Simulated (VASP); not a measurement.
# AgCl (P1) in VASP: a series of runs

The runs below take AgCl through single point, with PBE+D3(BJ).

All numbers are computed with VASP 6.6.1; they aren't measurements. Logs are shortened: lines on timing, memory, paths and dates and some standing lists are left out, and cuts for length are marked.

### Step 1. The cell of the first run

The typed cell holds 16 atoms: a = 7.003 Å, b = 7.003 Å, c = 7.003 Å, α = 90.00°, β = 90.00°, γ = 90.00°.

### Step 2. Single point, PBE+D3(BJ)

Contents of INCAR:

```
SYSTEM = AgCl
PREC     = Accurate       ! precision mode
ENCUT    = 520            ! plane-wave cutoff, eV
EDIFF    = 1E-7           ! SCF threshold, eV
ISMEAR   = -1             ! smearing method
SIGMA    = 0.1551         ! smearing width, eV
LREAL    = Auto         
LASPH    = .True.         ! aspherical terms in the spheres
NELM     = 100            ! most SCF steps
ALGO     = Normal         ! electronic algorithm
ISIF     = 2              ! what is computed and relaxed
LWAVE    = .False.        ! write WAVECAR
LCHARG   = .False.        ! write CHGCAR
GGA      = PE             ! functional
IVDW     = 12             ! dispersion correction
NBANDS   = 86             ! bands
```

Contents of KPOINTS:

```
Automatic mesh
0
Gamma
  2 2 2
  0.5 0.5 0.5
```

Contents of POSCAR:

```
AgCl
1.0
    7.0026458053      0.0000000000      0.0000000000
    0.0000000000     -7.0026458053      0.0000000000
    0.0000000000      0.0000000000     -7.0026458053
Ag Cl
8 8
Direct
   -0.0274454835      0.5084075504      0.5007858597
   -0.0263938810      0.4775475003     -0.0276157049
    0.0038911007      0.0440302149      0.4683891048
   -0.0001485153     -0.0033695835      0.0122810724
    0.4937279560      0.5005222451      0.5290463209
    0.5289323640      0.5050491055     -0.0029860142
    0.4805536498     -0.0197201178      0.5004437033
    0.5277101117     -0.0021060611     -0.0080362482
    0.2897620494      0.2460565689      0.2809950774
    0.2845471634      0.2487471234      0.7436309282
    0.2247086378      0.7488155400      0.2753193655
    0.3170523059      0.7557500618      0.7416493914
    0.7768022475      0.1989952139      0.2970952777
    0.6977414160      0.2589952499      0.7297941581
    0.6788866854      0.7040847327      0.2678931724
    0.7888389837      0.8070296795      0.7478840349
```

Potentials or basis: VASP PAW PBE potentials, release 64 (Ag, Cl).

Run with:

```
$ cat potpaw_PBE.64/Ag/POTCAR potpaw_PBE.64/Cl/POTCAR > POTCAR
$ mpirun -np 1 vasp_std > vasp.out
```

OUTCAR:

```text
SYSTEM = AgCl
   PREC = Accurate
   ENCUT = 520
   EDIFF = 1E-7
   ISMEAR = -1
   LREAL = Auto
   LASPH = .True.
   NELM = 100
   ISIF = 2
   GGA = PE
   IVDW = 12
 IVDW          = 12

 ion  position               nearest neighbor table
   1  0.973  0.508  0.501-  11 2.91  13 2.93  15 2.96  16 3.00  14 3.05   3 3.27   2 3.31   5 3.36

   2  0.974  0.478  0.972-  14 2.99  16 3.08   6 3.12   1 3.31   4 3.38
   3  0.004  0.044  0.468-  13 2.27   9 2.78  11 2.91  16 2.98  10 3.10   4 3.21   1 3.27   7 3.38

   4  1.000  0.997  0.012-  16 2.72  13 2.90  11 2.98   3 3.21   8 3.31   2 3.38
   5  0.494  0.501  0.529-  14 2.62  12 2.63  15 2.66  10 2.74   9 2.87  11 3.12   6 3.29   1 3.36
                             7 3.37
   6  0.529  0.505  0.997-  15 2.58  14 2.80  12 2.91  10 3.05   2 3.12   5 3.29   8 3.45   8 3.55

   7  0.481  0.980  0.500-  12 2.58   9 2.76  10 2.88  15 2.88  11 2.88  13 2.95  14 2.95  16 3.02
                             5 3.37   3 3.38   8 3.46   8 3.58
   8  0.528  0.998  0.992-  16 2.84  12 2.85  14 2.85  10 3.00  15 3.01  13 3.10   4 3.31   6 3.45
                             7 3.46   6 3.55   7 3.58
   9  0.290  0.246  0.281-   7 2.76   3 2.78   5 2.87
  10  0.285  0.249  0.744-   5 2.74   7 2.88   8 3.00   6 3.05   3 3.10
  11  0.225  0.749  0.275-   7 2.88   1 2.91   3 2.91   4 2.98   5 3.12
  12  0.317  0.756  0.742-   7 2.58   5 2.63   8 2.85   6 2.91
  13  0.777  0.199  0.297-   3 2.27   4 2.90   1 2.93   7 2.95   8 3.10
  14  0.698  0.259  0.730-   5 2.62   6 2.80   8 2.85   7 2.95   2 2.99   1 3.05
  15  0.679  0.704  0.268-   6 2.58   5 2.66   7 2.88   1 2.96   8 3.01
  16  0.789  0.807  0.748-   4 2.72   8 2.84   3 2.98   1 3.00   7 3.02   2 3.08

  LATTYP: Found a simple cubic cell.
 ALAT       =     7.0026458053

  Lattice vectors:

 A1 = (   7.0026458053,   0.0000000000,   0.0000000000)
 A2 = (   0.0000000000,  -7.0026458053,   0.0000000000)
 A3 = (   0.0000000000,   0.0000000000,  -7.0026458053)

Analysis of symmetry for initial positions (statically):
=====================================================================
 Subroutine PRICEL returns:
 Original cell was already a primitive cell.

 Routine SETGRP: Setting up the symmetry group for a
 simple cubic supercell.

 Subroutine GETGRP returns: Found  1 space group operations
 (whereof  1 operations were pure point group operations)
 out of a pool of 48 trial point group operations.

The static configuration has the point symmetry C_1 .

Analysis of symmetry for dynamics (positions and initial velocities):
=====================================================================
 Subroutine PRICEL returns:
 Original cell was already a primitive cell.

 Routine SETGRP: Setting up the symmetry group for a
 simple cubic supercell.

 Subroutine GETGRP returns: Found  1 space group operations
 (whereof  1 operations were pure point group operations)
 out of a pool of 48 trial point group operations.

The dynamic configuration has the point symmetry C_1 .

 Subroutine INISYM returns: Found  1 space group operations
 (whereof  1 operations are pure point group operations),
 and found     1 'primitive' translations

----------------------------------------------------------------------------------------

                                     Primitive cell

  volume of cell :     343.3891

  direct lattice vectors                    reciprocal lattice vectors
     7.002645805  0.000000000  0.000000000     0.142803167  0.000000000  0.000000000
     0.000000000 -7.002645805  0.000000000     0.000000000 -0.142803167  0.000000000
     0.000000000  0.000000000 -7.002645805     0.000000000  0.000000000 -0.142803167

  length of vectors
     7.002645805  7.002645805  7.002645805     0.142803167  0.142803167  0.142803167

  position of ions in fractional coordinates (direct lattice)
     0.972554516  0.508407550  0.500785860
     0.973606119  0.477547500  0.972384295
     0.003891101  0.044030215  0.468389105
     0.999851485  0.996630416  0.012281072
     0.493727956  0.500522245  0.529046321
     0.528932364  0.505049105  0.997013986
[... 8 lines left out ...]
     0.678886685  0.704084733  0.267893172
     0.788838984  0.807029679  0.747884035

  ion indices of the primitive-cell ions
   primitive index   ion index
                 1           1
                 2           2
                 3           3
                 4           4
                 5           5
                 6           6
[... 8 lines left out ...]
                15          15
                16          16

----------------------------------------------------------------------------------------

 KPOINTS: Automatic mesh

Automatic generation of k-mesh.
 Grid dimensions read from file:
 generate k-points for:    2    2    2

 Generating k-lattice:

  Cartesian coordinates                     Fractional coordinates (reciprocal lattice)
[... 50 lines left out ...]
   NELECT =     144.0000    total number of electrons
   NUPDOWN=      -1.0000    fix difference up-down
   EMIN   =  10.00;   EMAX   =-10.00  energy-range for DOS
   EFERMI =   0.00;   METHOD = LEGACY
   ISMEAR =    -1;   SIGMA  =   0.16  broadening in eV -4-tet -1-fermi 0-gaus
   EFERMI_NEDOS =   21; number of points for ismear=-14 and -15
   IALGO  =     38    algorithm
   IMIX   =      4    mixing-type and parameters
     AMIX     =   0.40;   BMIX     =  1.00
     AMIX_MAG =   1.60;   BMIX_MAG =  1.00
  volume/ion in A,a.u.               =      21.46       144.83
  Fermi-wavevector in a.u.,A,eV,Ry     =   1.225369  2.315611 20.429540  1.501529
  Thomas-Fermi vector in A             =   2.360409
   LORBIT       =      0    0 simple, 1 ext, 2 COOP (PROOUT), +10 PAW based schemes
   GGA     = PE    functional components
   LHFCALC =     F    Hartree Fock is set to
   AEXX    =    0.0000 exact exchange contribution
   IVDW    =    12    specifies the selected vdW correction
   LEPSILON=     F    determine dielectric tensor
   LRPA    =     F    only Hartree local field effects (RPA)
 non-spin polarized calculation
  energy-cutoff  :      520.00
  volume of cell :      343.39
 maximum number of plane-waves:      9249
 NGX is ok and might be reduce to    54
   NGX = 27   NGY = 27   NGZ = 27

 number of electron     144.0000015 magnetization

 Free energy of the ion-electron system (eV)
  ---------------------------------------------------
  ext. energy  EPLUGINS =         0.00000000
  ---------------------------------------------------
  free energy    TOTEN  =       -40.10173902 eV

  energy without entropy =      -40.09134224  energy(sigma->0) =      -40.09654063

 E-fermi :   4.4232     XC(G=0): -10.0169

 val. band max:        3.3752012580   @ k =   0.2500   0.2500   0.2500
 cond. band min:       5.3624362690   @ k =   0.2500  -0.2500   0.2500
 fundamental gap:      1.9872350110
 Fermi energy:         4.4232097716

 k-point     1 :       0.2500    0.2500    0.2500
  band No.  band energies     occupation
      1     -11.3545      2.00000
      2     -11.0239      2.00000
      3     -10.9599      2.00000
      4     -10.7525      2.00000
      5     -10.6690      2.00000
      6     -10.4331      2.00000
[... 76 lines left out ...]
     83       9.6499      0.00000
     84       9.8191      0.00000

 k-point     2 :      -0.2500    0.2500    0.2500
  band No.  band energies     occupation
      1     -11.3523      2.00000
      2     -11.0269      2.00000
      3     -10.9604      2.00000
      4     -10.7691      2.00000
      5     -10.6468      2.00000
      6     -10.4350      2.00000
[... 76 lines left out ...]
     83       9.5889      0.00000
     84       9.9635      0.00000

 k-point     3 :      -0.2500   -0.2500    0.2500
  band No.  band energies     occupation
      1     -11.3545      2.00000
      2     -11.0305      2.00000
      3     -10.9512      2.00000
      4     -10.7592      2.00000
      5     -10.6631      2.00000
      6     -10.4336      2.00000
[... 76 lines left out ...]
     83       9.6078      0.00000
     84       9.8042      0.00000

 k-point     4 :       0.2500   -0.2500    0.2500
  band No.  band energies     occupation
      1     -11.3542      2.00000
      2     -11.0252      2.00000
      3     -10.9564      2.00000
      4     -10.7677      2.00000
      5     -10.6523      2.00000
      6     -10.4370      2.00000
[... 76 lines left out ...]
     83       9.6993      0.00000
     84       9.7913      0.00000
 [bands above 84 left out]

------------------------ aborting loop because EDIFF is reached ----------------------------------------

 Edisp (eV)   -5.26883

 E8    (eV) :    -2.1107

  FORCE on cell =-STRESS in cart. coord.  units (eV):
  Direction    XX          YY          ZZ          XY          YZ          ZX
  --------------------------------------------------------------------------------------
  -------------------------------------------------------------------------------------
  Total      -1.28891    -5.24493    -5.44709     1.75425    -1.42447    -0.89867
  in kB      -6.01379   -24.47169   -25.41492     8.18495    -6.64624    -4.19298
  external pressure =      -18.63 kB  Pullay stress =        0.00 kB

 VOLUME and BASIS-vectors are now :
 -----------------------------------------------------------------------------
  energy-cutoff  :      520.00
  volume of cell :      343.39
      direct lattice vectors                 reciprocal lattice vectors
     7.002645805  0.000000000  0.000000000     0.142803167  0.000000000  0.000000000
     0.000000000 -7.002645805  0.000000000     0.000000000 -0.142803167  0.000000000
     0.000000000  0.000000000 -7.002645805     0.000000000  0.000000000 -0.142803167

 POSITION                                       TOTAL-FORCE (eV/Angst)
 -----------------------------------------------------------------------------------
      6.81045     -3.56020     -3.50683         0.119653     -0.111820      0.048598
      6.81782     -3.34410     -6.80926         0.061174      0.074253      0.149720
      0.02725     -0.30833     -3.27996         1.448688      1.014793     -1.042239
      7.00161     -6.97905     -0.08600         0.134606      0.053199     -0.027991
      3.45740     -3.50498     -3.70472        -0.107631     -0.029226      0.256563
      3.70393     -3.53668     -6.98174        -0.098778      0.111550      0.086493
[... 8 lines left out ...]
      4.75400     -4.93046     -1.87596         0.481768      0.195408      0.306281
      5.52396     -5.65134     -5.23717         0.874499      0.349935     -0.287971
 -----------------------------------------------------------------------------------
    total drift:                                0.001679     -0.008016     -0.000716

  FREE ENERGIE OF THE ION-ELECTRON SYSTEM (eV)
  ---------------------------------------------------
  free  energy   TOTEN  =       -45.3705646052 eV

  energy  without entropy=      -45.3601678334  energy(sigma->0) =      -45.36536622
```

It took 6.9 min on 1 thread of Intel Xeon 8259CL, shared host; peak memory 0.4 GiB.

Results:

```yaml
Free_energy: -45.3706 eV
Pressure: -1.9 GPa
Largest_force: 2.191 eV/Å
Band_gap_on_the_k_mesh: 1.99 eV (least direct gap 2.01 eV)
Dispersion_energy_per_atom: -0.329 eV
```

Forces on the atoms (eV/Å):
```
Ag   0.120 -0.112  0.049
Ag   0.061  0.074  0.150
Ag   1.449  1.015 -1.042
Ag   0.135  0.053 -0.028
Ag  -0.108 -0.029  0.257
Ag  -0.099  0.112  0.086
Ag  -0.001 -0.145  0.280
Ag  -0.161 -0.062 -0.118
Cl   0.139 -0.149  0.729
Cl  -1.765 -0.055 -0.849
Cl  -1.111  0.074  0.411
Cl  -0.386  0.156 -0.769
Cl  -0.995 -0.796  1.782
Cl   1.365 -0.682 -0.955
Cl   0.482  0.195  0.306
Cl   0.874  0.350 -0.288
```

Stress tensor (GPa, compression positive):
```
-0.60  0.82 -0.42
 0.82 -2.45 -0.66
-0.42 -0.66 -2.54
```

Levels at points of the mesh, in eV from the valence-band top:
```csv
k point,band 68,band 69,band 70,band 71,band 72,band 73,band 74,band 75,band 76,band 77
"(0.25, 0.25, 0.25)",-0.43,-0.29,-0.22,-0.08,0.00,2.01,2.95,3.20,3.50,3.72
```

Caveat: the atoms stand as in a frame of molecular dynamics; a shifted mesh leaves out Γ, where band edges can lie; forces of over 1 eV/Å act on the atoms, so gaps and moduli don't describe the material at rest.

### Step 3. Single point, PBE+D3(BJ)

Edit INCAR of step 2 so:

```diff
@@ -8,3 +8,3 @@
 LASPH    = .True.         ! aspherical terms in the spheres
-NELM     = 100            ! most SCF steps
+NELM     = 80             ! most SCF steps
 ALGO     = Normal         ! electronic algorithm
@@ -12,5 +12,7 @@
 LWAVE    = .False.        ! write WAVECAR
-LCHARG   = .False.        ! write CHGCAR
+LCHARG   = .True.         ! write CHGCAR
 GGA      = PE             ! functional
 IVDW     = 12             ! dispersion correction
+LELF     = .True.         ! ELF
+LVHAR    = .True.       
 NBANDS   = 86             ! bands
```

KPOINTS is that of step 2.

Contents of POSCAR:

```
AgCl
1.0
    7.0026458053      0.0000000000      0.0000000000
    0.0000000000     -7.0026458053      0.0000000000
    0.0000000000      0.0000000000     -7.0026458053
Ag Cl
8 8
Direct
   -0.0529804035      0.5191229288      0.5004065745
   -0.0503035581      0.4536896608     -0.0579663760
    0.0337866582      0.0728511786      0.4549898836
    0.0035155284     -0.0068208505      0.0268695583
    0.4840471865      0.5000942640      0.5535302095
    0.5550069371      0.5068565652     -0.0093134798
    0.4603618532     -0.0364645031      0.4950593099
    0.5529015900     -0.0028683444     -0.0138633315
    0.3340991484      0.2481286428      0.2738065088
    0.2233013126      0.2516437428      0.7835801142
    0.1371991425      0.7411494376      0.2785682804
    0.3621224135      0.7566418676      0.7788034911
    0.7554830199      0.1847190385      0.2496996205
    0.7174296887      0.3009458223      0.7578925377
    0.6377959309      0.6561949766      0.2748692499
    0.8741471681      0.8409168711      0.7557966156
```

Potentials or basis: VASP PAW PBE potentials, release 64 (Ag, Cl).

Run with:

```
$ cat potpaw_PBE.64/Ag/POTCAR potpaw_PBE.64/Cl/POTCAR > POTCAR
$ mpirun -np 1 vasp_std > vasp.out
```

Wall time 7 min (1 thread of Intel Xeon 8259CL, shared host); peak memory 0.4 GiB.

The run converged. Its results:

```yaml
Free_energy: -46.2923 eV
Pressure: 0.9 GPa
Largest_force: 1.795 eV/Å
Band_gap_on_the_k_mesh: 2.29 eV (least direct gap 2.30 eV)
Dispersion_energy_per_atom: -0.328 eV
```

Forces in eV/Å, atoms in the order of the input:
```
Ag   0.069  0.031 -0.002
Ag   1.376 -0.781 -0.848
Ag   0.233 -0.064 -0.325
Ag   0.464 -0.442 -0.717
Ag  -0.475  0.417  0.239
Ag  -0.671  0.243  0.281
Ag  -0.075 -0.215  0.290
Ag  -0.078 -0.059 -0.086
Cl  -0.646  0.210 -0.236
Cl  -0.122 -0.034  0.077
Cl   0.015  0.248  0.051
Cl  -0.237 -0.454 -0.260
Cl   0.635  0.208 -0.044
Cl  -0.584  1.089  1.256
Cl   0.460 -1.082 -0.647
Cl  -0.366  0.685  0.971
```

Stress tensor (GPa, compression positive):
```
 2.00  0.40 -0.91
 0.40 -0.28  1.35
-0.91  1.35  0.87
```

Levels at points of the mesh, in eV from the valence-band top:
```csv
k point,band 68,band 69,band 70,band 71,band 72,band 73,band 74,band 75,band 76,band 77
"(0.25, 0.25, 0.25)",-0.43,-0.35,-0.19,-0.12,0.00,2.37,3.43,3.49,3.70,4.04
```

Caveat: the atoms stand as in a frame of molecular dynamics; a shifted mesh leaves out Γ, where band edges can lie; forces of over 1 eV/Å act on the atoms, so gaps and moduli don't describe the material at rest.

### Step 4. Single point, PBE+D3(BJ)

Contents of INCAR:

```
ALGO = Normal
EDIFF = 1E-6
ENCUT = 520
GGA = PE
ISIF = 2
ISMEAR = -1
IVDW = 12
LASPH = True
LCHARG = False
LREAL = Auto
LWAVE = False
NBANDS = 86
NELM = 100
PREC = Accurate
SIGMA = 0.1551
```

KPOINTS is that of step 3.

Contents of POSCAR:

```
AgCl
1.0
    7.0026458053      0.0000000000      0.0000000000
    0.0000000000     -7.0026458053      0.0000000000
    0.0000000000      0.0000000000     -7.0026458053
Ag Cl
8 8
Direct
   -0.0789428761      0.5272217249      0.5030945585
   -0.0513083212      0.4521216820     -0.0675527527
    0.0764583866      0.0987555303      0.4534597477
    0.0162160137     -0.0039760686      0.0526225387
    0.4630709721      0.4918946489      0.5737555649
    0.5691188889      0.5042089945     -0.0185655542
    0.4389001080     -0.0497856110      0.4831133966
    0.5766610382     -0.0032450592     -0.0191143467
    0.3398878176      0.2413654848      0.2774007217
    0.1669456135      0.2431139668      0.8167674275
    0.0497773284      0.7215598419      0.2660881404
    0.3874021442      0.7796206108      0.8335249508
    0.7535380407      0.1788381185      0.1893183001
    0.7038486791      0.2810232096      0.7118045291
    0.6181537836      0.6661147986      0.3074340842
    0.9494882627      0.8360397145      0.7169004601
```

Run with:

```
$ cat potpaw_PBE.64/Ag/POTCAR potpaw_PBE.64/Cl/POTCAR > POTCAR
$ mpirun -np 1 vasp_std > vasp.out
```

Wall time 7.3 min (1 thread of Intel Xeon 8259CL, shared host); peak memory 0.41 GiB.

It converged, with:

```yaml
Free_energy: -45.4349 eV
Pressure: 4.0 GPa
Largest_force: 2.182 eV/Å
Band_gap_on_the_k_mesh: 1.91 eV (least direct gap 1.97 eV)
Dispersion_energy_per_atom: -0.326 eV
```

Forces in eV/Å, atoms in the order of the input:
```
Ag  -0.216  0.911 -0.972
Ag  -0.316 -1.754 -1.013
Ag  -0.780  0.208 -0.523
Ag   0.501  0.233  0.593
Ag  -0.881 -0.057  0.154
Ag  -0.372  0.160 -0.385
Ag   0.320  0.243  0.008
Ag   0.151 -0.085  0.047
Cl  -0.383 -0.215 -0.268
Cl   1.904  0.584  0.892
Cl   1.424  0.132  1.099
Cl  -0.709  0.507  0.857
Cl   0.567 -1.098 -1.147
Cl   0.020  0.614  0.404
Cl  -0.719 -0.488  0.296
Cl  -0.509  0.105 -0.041
```

Stress tensor (GPa, compression positive):
```
 6.63  0.94 -0.06
 0.94  3.00  0.43
-0.06  0.43  2.38
```

Levels at points of the mesh, in eV from the valence-band top:
```csv
k point,band 68,band 69,band 70,band 71,band 72,band 73,band 74,band 75,band 76,band 77
"(0.25, 0.25, 0.25)",-0.64,-0.53,-0.48,-0.35,-0.02,1.96,2.87,3.02,3.61,4.25
```

Caveat: the cell stands under pressure; the atoms stand as in a frame of molecular dynamics; a shifted mesh leaves out Γ, where band edges can lie; forces of over 1 eV/Å act on the atoms, so gaps and moduli don't describe the material at rest.

### Step 5. Summary

```tsv
cell	gap on the mesh (eV)	pressure (GPa)	largest force (eV/Å)
as given, atomic positions A	1.99	-1.9	2.19
as given, atomic positions B	2.29	0.9	1.80
as given, atomic positions C	1.91	4.0	2.18
```

Alike in all rows: task single point; level PBE+D3(BJ); potentials or basis VASP PAW PBE potentials, release 64 (Ag, Cl); no spin polarisation; k mesh 2 × 2 × 2, shifted; cutoff (eV) 520; smearing fermi-dirac 0.1551 eV.

Caveats: the atoms stand as in a frame of molecular dynamics; a shifted mesh leaves out Γ, where band edges can lie; forces of over 1 eV/Å act on the atoms, so gaps and moduli don't describe the material at rest; the cell stands under pressure (at least some runs).

Absolute energies hang on the potentials; compare differences alone.
